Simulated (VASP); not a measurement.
# Fe (Im-3m) in VASP: a series of runs, part 2 of 2

VASP 6.6.1. Earlier steps stand in the parts before.

### Step 3. Single point, r2SCAN, collinear spin, antiferromagnetic start

File POSCAR:

```
Fe
1.0
   -1.4327000000      1.4327000000      1.4327000000
    2.8654000000     -2.8654000000      2.8654000000
    1.4327000000      1.4327000000     -1.4327000000
Fe
2
Direct
    0.0000000000      0.0000000000      0.0000000000
    0.0000000000      0.5000000000      0.0000000000
```

File INCAR.step1:

```
SYSTEM = Fe
ALGO = Normal ; EDIFF = 1E-5
ENCUT = 660 ; GGA = PE
GGA_COMPAT = .False. ; ISMEAR = -1
ISPIN = 2 ; LASPH = .True.
LCHARG = .False. ; LMAXMIX = 4
LREAL = .False. ; LWAVE = .True.
MAGMOM = 4 -4 ; NBANDS = 19
NELM = 200 ; PREC = Accurate
SIGMA = 0.05
```

File INCAR.step2:

```
SYSTEM = Fe
ALGO = Normal ; EDIFF = 1E-6
ENCUT = 660 ; GGA_COMPAT = .False.
ISIF = 2 ; ISMEAR = -1
ISPIN = 2 ; ISTART = 1
LASPH = .True. ; LCHARG = .False.
LMAXMIX = 4 ; LMIXTAU = .True.
LORBIT = 11 ; LREAL = .False.
LWAVE = .False. ; MAGMOM = 4 -4
METAGGA = R2SCAN ; NBANDS = 19
NELM = 200 ; PREC = Accurate
SIGMA = 0.05
```

File KPOINTS:

```
k-points
0
Gamma
  12 6 12
  0 0 0
```

Potentials or basis: VASP PAW PBE potentials, release 64 (Fe).

Run with:

```
$ cat potpaw_PBE.64/Fe/POTCAR > POTCAR
$ cp INCAR.step1 INCAR
$ mpirun -np 1 vasp_std > vasp.out
$ cp INCAR.step2 INCAR
$ mpirun -np 1 vasp_std > vasp.out
```

OUTCAR:

```text
SYSTEM = Fe
   EDIFF = 1E-6
   ENCUT = 660
   ISIF = 2
   ISMEAR = -1
   ISPIN = 2
   ISTART = 1
   LASPH = .True.
   LORBIT = 11
   LREAL = .False.
   METAGGA = R2SCAN
   NELM = 200
   PREC = Accurate

 ion  position               nearest neighbor table
   1  0.000  0.000  0.000-   2 2.48   2 2.48   2 2.48   2 2.48   2 2.87   2 2.87   2 2.87   2 2.87

   2  0.000  0.500  0.000-   1 2.48   1 2.48   1 2.48   1 2.48   1 2.87   1 2.87   1 2.87   1 2.87

  LATTYP: Found a base centered orthorhombic cell.
 ALAT       =     2.8654000000
 B/A-ratio  =     1.4142135624
 C/A-ratio  =     1.4142135624

  Lattice vectors:

 A1 = (   1.4327000000,   1.4327000000,  -1.4327000000)
 A2 = (  -1.4327000000,   1.4327000000,   1.4327000000)
 A3 = (   2.8654000000,   0.0000000000,   2.8654000000)

Analysis of symmetry for initial positions (statically):
=====================================================================
 Subroutine PRICEL returns following result:

  LATTYP: Found a body centered cubic cell.
 ALAT       =     2.8654000000
[... 12 lines left out ...]
 Subroutine GETGRP returns: Found  8 space group operations
 (whereof  8 operations were pure point group operations)
 out of a pool of  8 trial point group operations.

The static configuration has the point symmetry D_2h.

Analysis of symmetry for dynamics (positions and initial velocities):
=====================================================================
 Subroutine PRICEL returns following result:

  LATTYP: Found a body centered cubic cell.
 ALAT       =     2.8654000000
[... 12 lines left out ...]
 Subroutine GETGRP returns: Found  8 space group operations
 (whereof  8 operations were pure point group operations)
 out of a pool of  8 trial point group operations.

The dynamic configuration has the point symmetry D_2h.

Analysis of structural, dynamic, and magnetic symmetry:
=====================================================================
 Subroutine PRICEL returns following result:

  LATTYP: Found a body centered cubic cell.
 ALAT       =     2.8654000000
[... 12 lines left out ...]
 Subroutine GETGRP returns: Found  8 space group operations
 (whereof  8 operations were pure point group operations)
 out of a pool of  8 trial point group operations.

The overall configuration has the point symmetry D_2h.

 Subroutine INISYM returns: Found  8 space group operations
 (whereof  8 operations are pure point group operations),
 and found     2 'primitive' translations

----------------------------------------------------------------------------------------

                                     Primitive cell

  volume of cell :      11.7632

  direct lattice vectors                    reciprocal lattice vectors
    -1.432700000  1.432700000  1.432700000     0.000000000  0.348991415  0.348991415
     1.432700000 -1.432700000  1.432700000     0.348991415  0.000000000  0.348991415
     1.432700000  1.432700000 -1.432700000     0.348991415  0.348991415  0.000000000

  length of vectors
     2.481509192  2.481509192  2.481509192     0.493548392  0.493548392  0.493548392

  position of ions in fractional coordinates (direct lattice)
     0.000000000  0.000000000  0.000000000

  ion indices of the primitive-cell ions
   primitive index   ion index
[... 65 lines left out ...]
   ISTART =      1    job   : 0-new  1-cont  2-samecut
   ICHARG =      0    charge: 1-file 2-atom 10-const
   ISPIN  =      2    spin polarized calculation?
   LNONCOLLINEAR =      F non collinear calculations
   LSORBIT =      F    spin-orbit coupling
   LASPH  =      T    aspherical Exc in radial PAW
   ENCUT  =  660.0 eV  48.51 Ry    6.96 a.u.   5.20 10.40  5.20*2*pi/ulx,y,z
   NELM   =    200;   NELMIN=  2; NELMDL=  0     # of ELM steps
   EDIFF  = 0.1E-05   stopping-criterion for ELM
   LREAL  =      F    real-space projection
   EDIFFG = 0.1E-04   stopping-criterion for IOM
   NSW    =      0    number of steps for IOM
   IBRION =     -1    ionic relax: 0-MD 1-quasi-New 2-CG
   NFREE  =      0    steps in history (QN), initial steepest desc. (CG)
   ISIF   =      2    stress and relaxation
   ISYM   =      2    0-nonsym 1-usesym 2-fastsym
   POTIM  = 0.5000    time-step for ionic-motion
   TEBEG  =    0.0;   TEEND  =   0.0 temperature during run
   PSTRESS=    0.0 pullay stress
   NELECT =      16.0000    total number of electrons
   NUPDOWN=      -1.0000    fix difference up-down
   EMIN   =  10.00;   EMAX   =-10.00  energy-range for DOS
   EFERMI =   0.00;   METHOD = LEGACY
   ISMEAR =    -1;   SIGMA  =   0.05  broadening in eV -4-tet -1-fermi 0-gaus
   EFERMI_NEDOS =   21; number of points for ismear=-14 and -15
   IALGO  =     38    algorithm
   IMIX   =      4    mixing-type and parameters
     AMIX     =   0.40;   BMIX     =  1.00
     AMIX_MAG =   1.60;   BMIX_MAG =  1.00
  volume/ion in A,a.u.               =      11.76        79.38
  Fermi-wavevector in a.u.,A,eV,Ry     =   1.439670  2.720581 28.200104  2.072649
  Thomas-Fermi vector in A             =   2.558500
   LORBIT       =     11    0 simple, 1 ext, 2 COOP (PROOUT), +10 PAW based schemes
   METAGGA = R2SCAN    functional components
   LHFCALC =     F    Hartree Fock is set to
   AEXX    =    0.0000 exact exchange contribution
   IVDW    =     0    specifies the selected vdW correction
   LEPSILON=     F    determine dielectric tensor
   LRPA    =     F    only Hartree local field effects (RPA)
 spin polarized calculation
  energy-cutoff  :      660.00
  volume of cell :       23.53
 maximum number of plane-waves:       922
 NGX is ok and might be reduce to    24

 number of electron      15.9999997 magnetization      -0.0000000

 number of electron      15.9999997 magnetization       0.0000000

 Free energy of the ion-electron system (eV)
  ---------------------------------------------------
  ext. energy  EPLUGINS =         0.00000000
  ---------------------------------------------------
  free energy    TOTEN  =       -27.99703855 eV

  energy without entropy =      -27.97994613  energy(sigma->0) =      -27.98849234

 E-fermi :   5.8723     XC(G=0): -14.0412

 val. band max:        5.8677925798   @ k =   0.4167   0.0000   0.3333
 cond. band min:       5.8808243945   @ k =  -0.4167   0.5000   0.4167
 fundamental gap:      0.0130318148
 Fermi energy:         5.8723210153

 spin component 1

 k-point     1 :       0.0000    0.0000    0.0000
  band No.  band energies     occupation
      1      -3.3145      1.00000
      2       0.6011      1.00000
      3       2.1220      1.00000
      4       3.1168      1.00000
      5       3.3757      1.00000
      6       3.5762      1.00000
[... 517 lines left out ...]
     18      29.9034      0.00000
     19      30.1639      0.00000

 [... further k-points ...]

 spin component 2

 k-point     1 :       0.0000    0.0000    0.0000
  band No.  band energies     occupation
      1      -3.3145      1.00000
      2       0.6011      1.00000
      3       2.1220      1.00000
      4       3.1168      1.00000
      5       3.3757      1.00000
      6       3.5762      1.00000
[... 517 lines left out ...]
     18      29.9034      0.00000
     19      30.1639      0.00000

 [... further k-points ...]

------------------------ aborting loop because EDIFF is reached ----------------------------------------

  FORCE on cell =-STRESS in cart. coord.  units (eV):
  Direction    XX          YY          ZZ          XY          YZ          ZX
  --------------------------------------------------------------------------------------
  -------------------------------------------------------------------------------------
  Total       -0.3708653     -0.1491243     -0.3708653      0.0000000      0.0000000      1.2870861
  in kB      -25.2563757    -10.1555470    -25.2563757      0.0000000      0.0000000     87.6521185
  external PRESSURE =     -20.2227661 kB  Pullay stress =       0.0000000 kB

 VOLUME and BASIS-vectors are now :
 -----------------------------------------------------------------------------
  energy-cutoff  :      660.00
  volume of cell :       23.53
      direct lattice vectors                 reciprocal lattice vectors
    -1.432700000  1.432700000  1.432700000     0.000000000  0.348991415  0.348991415
     2.865400000 -2.865400000  2.865400000     0.174495707  0.000000000  0.174495707
     1.432700000  1.432700000 -1.432700000     0.348991415  0.348991415  0.000000000

 POSITION                                       TOTAL-FORCE (eV/Angst)
 -----------------------------------------------------------------------------------
      0.00000      0.00000      0.00000        -0.000000      0.000000     -0.000000
      1.43270     -1.43270      1.43270         0.000000     -0.000000      0.000000
 -----------------------------------------------------------------------------------
    total drift:                                0.000000     -0.000000      0.000000

  FREE ENERGIE OF THE ION-ELECTRON SYSTEM (eV)
  ---------------------------------------------------
  free  energy   TOTEN  =       -27.9970385518 eV

  energy  without entropy=      -27.9799461290  energy(sigma->0) =      -27.98849234

 total charge

# of ion       s       p       d       tot
------------------------------------------
    1        0.493   0.574   6.137   7.204
    2        0.493   0.574   6.137   7.204
--------------------------------------------------
tot          0.986   1.149  12.274  14.408

 magnetization (x)

# of ion       s       p       d       tot
------------------------------------------
    1        0.028   0.035   2.536   2.599
    2       -0.028  -0.035  -2.536  -2.599
--------------------------------------------------
tot          0.000   0.000   0.000   0.000
```

It took 27 min on 1 thread of Oxide Virtual Turin-like, shared host; peak memory 0.25 GiB.

What came out:

- Free energy: -27.9970 eV
- Pressure: -2.0 GPa
- Band gap on the k mesh: zero (filled and empty bands overlap)
- Net moment: 0.00 μB per cell
- Site moments: Fe +2.60, -2.60 μB
- Valence electrons inside the program's atomic spheres: Fe 7.20

Levels at points of the mesh, in eV from the Fermi level:
Spin up:
| k point | band 6 | band 7 | band 8 | band 9 | band 10 | band 11 |
| --- | --- | --- | --- | --- | --- | --- |
| (0.00, 0.00, 0.00) | -2.30 | -1.33 | -1.15 | -0.14 | 1.57 | 1.87 |
| (0.50, 0.00, 0.00) | -1.50 | -0.23 | 0.03 | 0.19 | 1.48 | 1.81 |
| (0.00, 0.50, 0.00) | -2.34 | -2.32 | -1.32 | -0.97 | 0.93 | 1.75 |
| (0.50, 0.50, 0.00) | -1.82 | -1.78 | -1.54 | 1.42 | 1.61 | 2.27 |
| (0.50, 0.00, 0.50) | -0.36 | -0.07 | 0.64 | 1.07 | 1.09 | 2.22 |
| (0.50, 0.50, 0.50) | -1.99 | -0.65 | -0.13 | 0.52 | 2.21 | 4.61 |
Spin down:
```tsv
k point	band 6	band 7	band 8	band 9	band 10	band 11
(0.00, 0.00, 0.00)	-2.30	-1.33	-1.15	-0.14	1.57	1.87
(0.50, 0.00, 0.00)	-1.50	-0.23	0.03	0.19	1.48	1.81
(0.00, 0.50, 0.00)	-2.34	-2.32	-1.32	-0.97	0.93	1.75
(0.50, 0.50, 0.00)	-1.82	-1.78	-1.54	1.42	1.61	2.27
(0.50, 0.00, 0.50)	-0.36	-0.07	0.64	1.07	1.09	2.22
(0.50, 0.50, 0.50)	-1.99	-0.65	-0.13	0.52	2.21	4.61
```

Caveat: the antiferromagnetic order is the one typed at the start, and another may lie lower; the PAW data sets were made with another functional, which shifts forces and pressure a little.

### Step 4. Single point, r2SCAN, collinear spin, ferromagnetic start

POSCAR is that of step 3.

File INCAR.step1:

```
SYSTEM = Fe
PREC = Accurate
ENCUT = 660
ISMEAR = -1
SIGMA = 0.05
LREAL = .FALSE.
LASPH = .TRUE.
NELM = 200
ISPIN = 2
MAGMOM = 3.12 3.12
LMAXMIX = 4
NBANDS = 19
GGA = PE
ALGO = Normal
EDIFF = 1E-5
LWAVE = .TRUE.
LCHARG = .FALSE.
GGA_COMPAT = .FALSE.
```

File INCAR.step2:

```
SYSTEM = Fe
PREC = Accurate
ENCUT = 660
EDIFF = 1E-6
ISMEAR = -1
SIGMA = 0.05
LREAL = .FALSE.
LASPH = .TRUE.
NELM = 200
ALGO = Normal
ISIF = 2
LWAVE = .FALSE.
LCHARG = .TRUE.
ISPIN = 2
MAGMOM = 3.12 3.12
LORBIT = 11
LMAXMIX = 4
METAGGA = R2SCAN
LMIXTAU = .TRUE.
LELF = .TRUE.
LVHAR = .TRUE.
NBANDS = 19
ISTART = 1
GGA_COMPAT = .FALSE.
```

File KPOINTS:

```
Automatic mesh
0
G
  12 6 12
  0 0 0
```

Run with:

```
$ cat potpaw_PBE.64/Fe/POTCAR > POTCAR
$ cp INCAR.step1 INCAR
$ mpirun -np 1 vasp_std > vasp.out
$ cp INCAR.step2 INCAR
$ mpirun -np 1 vasp_std > vasp.out
```

Wall time 28 min (1 thread of Oxide Virtual Turin-like, shared host); peak memory 0.26 GiB.

It converged, with:

| Quantity | Value |
| --- | --- |
| Free energy | -28.7178 eV |
| Pressure | 1.1 GPa |
| Net moment | 5.38 μB per cell |
| Site moments | Fe +2.75 μB |
| Valence electrons inside the program's atomic spheres | Fe 7.20 |

Levels at points of the mesh, in eV from the Fermi level:
Spin up:
```tsv
k point	band 7	band 8	band 9	band 10	band 11	band 12	band 13	band 14	band 15	band 16
(0.00, 0.00, 0.00)	-1.86	-1.86	-1.83	-1.70	-0.55	0.57	6.89	18.80	20.24	23.40
(0.50, 0.00, 0.00)	-1.70	-1.70	-0.55	-0.55	0.57	0.57	6.89	6.89	18.80	18.80
(0.00, 0.50, 0.00)	-2.03	-2.03	-1.92	-1.92	-1.81	-1.81	15.78	15.78	21.67	21.67
(0.50, 0.50, 0.00)	-1.93	-1.93	-1.50	-1.50	1.80	1.80	10.87	10.87	11.82	11.82
(0.50, 0.00, 0.50)	-0.80	-0.80	-0.80	-0.55	0.57	6.89	9.96	9.96	9.96	15.52
(0.50, 0.50, 0.50)	-2.07	-2.07	-0.68	-0.68	4.95	4.95	7.57	7.57	13.75	13.75
```
Spin down:
```
           k point  band 1  band 2  band 3  band 4  band 5  band 6  band 7  band 8  band 9  band 10
(0.00, 0.00, 0.00)   -9.09   -3.48   -1.02    0.02    0.40    0.40    0.40    2.42    2.59     2.59
(0.50, 0.00, 0.00)   -3.48   -3.47   -1.02   -1.02    0.02    0.02    2.42    2.42    2.88     2.88
(0.00, 0.50, 0.00)   -6.61   -6.61   -0.34   -0.34   -0.11   -0.11    1.76    1.76    2.21     2.21
(0.50, 0.50, 0.00)   -3.11   -3.11   -1.26   -1.26   -0.80   -0.80    2.24    2.24    2.84     2.84
(0.50, 0.00, 0.50)   -3.48   -2.65   -2.65   -1.02    0.02    2.42    2.88    3.14    3.14     3.14
(0.50, 0.50, 0.50)   -2.21   -2.21   -1.79   -1.79    0.62    0.62    1.43    1.43    3.29     3.29
```

Caveat: the PAW data sets were made with another functional, which shifts forces and pressure a little.

### Step 5. Single point, r2SCAN, collinear spin, antiferromagnetic start

POSCAR is that of step 4.

File INCAR.step1:

```
  ALGO = Normal
  EDIFF = 1E-5
  ENCUT = 660
  GGA = PE
  GGA_COMPAT = False
  ISMEAR = -1
  ISPIN = 2
  LASPH = True
  LCHARG = False
  LMAXMIX = 4
  LREAL = False
  LWAVE = True
  MAGMOM = 4 -4
  NBANDS = 19
  NELM = 200
  PREC = Accurate
  SIGMA = 0.05
```

File INCAR.step2:

```
  ALGO = Normal
  EDIFF = 1E-6
  ENCUT = 660
  GGA_COMPAT = False
  ISIF = 2
  ISMEAR = -1
  ISPIN = 2
  ISTART = 1
  LASPH = True
  LCHARG = False
  LMAXMIX = 4
  LMIXTAU = True
  LORBIT = 11
  LREAL = False
  LWAVE = False
  MAGMOM = 4 -4
  METAGGA = R2SCAN
  NBANDS = 19
  NELM = 200
  PREC = Accurate
  SIGMA = 0.05
```

File KPOINTS:

```
k-points
0
Gamma
  12 6 12
```

Run with:

```
$ cat potpaw_PBE.64/Fe/POTCAR > POTCAR
$ cp INCAR.step1 INCAR
$ mpirun -np 1 vasp_std > vasp.out
$ cp INCAR.step2 INCAR
$ mpirun -np 1 vasp_std > vasp.out
```

Wall time 27 min (1 thread of Oxide Virtual Turin-like, shared host); peak memory 0.25 GiB.

The run converged. Its results:

```yaml
Free_energy: -27.9970 eV
Pressure: -2.0 GPa
Band_gap_on_the_k_mesh: zero (filled and empty bands overlap)
Net_moment: 0.00 μB per cell
Site_moments: Fe +2.60, -2.60 μB
Valence_electrons_inside_the_program's_atomic_spheres: Fe 7.20
```

Stress tensor (GPa, compression positive):
```
-2.53  0.00  8.77
 0.00 -1.02  0.00
 8.77  0.00 -2.53
```

Levels at points of the mesh, in eV from the Fermi level:
Spin up:
```csv
k point,band 5,band 6,band 7,band 8,band 9,band 10,band 11,band 12
"(0.00, 0.00, 0.00)",-2.50,-2.30,-1.33,-1.15,-0.14,1.57,1.87,2.18
"(0.50, 0.00, 0.00)",-1.94,-1.50,-0.23,0.03,0.19,1.48,1.81,2.31
"(0.00, 0.50, 0.00)",-2.37,-2.34,-2.32,-1.32,-0.97,0.93,1.75,2.13
"(0.50, 0.50, 0.00)",-2.41,-1.82,-1.78,-1.54,1.42,1.61,2.27,3.61
"(0.50, 0.00, 0.50)",-0.65,-0.36,-0.07,0.64,1.07,1.09,2.22,7.60
"(0.50, 0.50, 0.50)",-2.47,-1.99,-0.65,-0.13,0.52,2.21,4.61,5.77
```
Spin down:
```
           k point  band 5  band 6  band 7  band 8  band 9  band 10  band 11  band 12
(0.00, 0.00, 0.00)   -2.50   -2.30   -1.33   -1.15   -0.14     1.57     1.87     2.18
(0.50, 0.00, 0.00)   -1.94   -1.50   -0.23    0.03    0.19     1.48     1.81     2.31
(0.00, 0.50, 0.00)   -2.37   -2.34   -2.32   -1.32   -0.97     0.93     1.75     2.13
(0.50, 0.50, 0.00)   -2.41   -1.82   -1.78   -1.54    1.42     1.61     2.27     3.61
(0.50, 0.00, 0.50)   -0.65   -0.36   -0.07    0.64    1.07     1.09     2.22     7.60
(0.50, 0.50, 0.50)   -2.47   -1.99   -0.65   -0.13    0.52     2.21     4.61     5.77
```

Caveat: the antiferromagnetic order is the one typed at the start, and another may lie lower; the PAW data sets were made with another functional, which shifts forces and pressure a little.

### Step 6. Summary

```csv
spin,gap on the mesh (eV),pressure (GPa),moment (μB)
off,none,-30.9,-
"collinear, antiferromagnetic start",none,-2.0,0.00
"collinear, ferromagnetic start",none,1.1,5.38
```

Alike in all rows: task single point; level r2SCAN; potentials or basis VASP PAW PBE potentials, release 64 (Fe); cell as given; k mesh 12 × 6 × 12; cutoff (eV) 660; smearing fermi-dirac 0.05 eV.

Caveats: the PAW data sets were made with another functional, which shifts forces and pressure a little; the cell stands under tension (at least some runs); the antiferromagnetic order is the one typed at the start, and another may lie lower (at least some runs).

Absolute energies hang on the potentials; compare differences alone.

The gap in the log of VASP goes by the Fermi energy; the results here count the filled bands.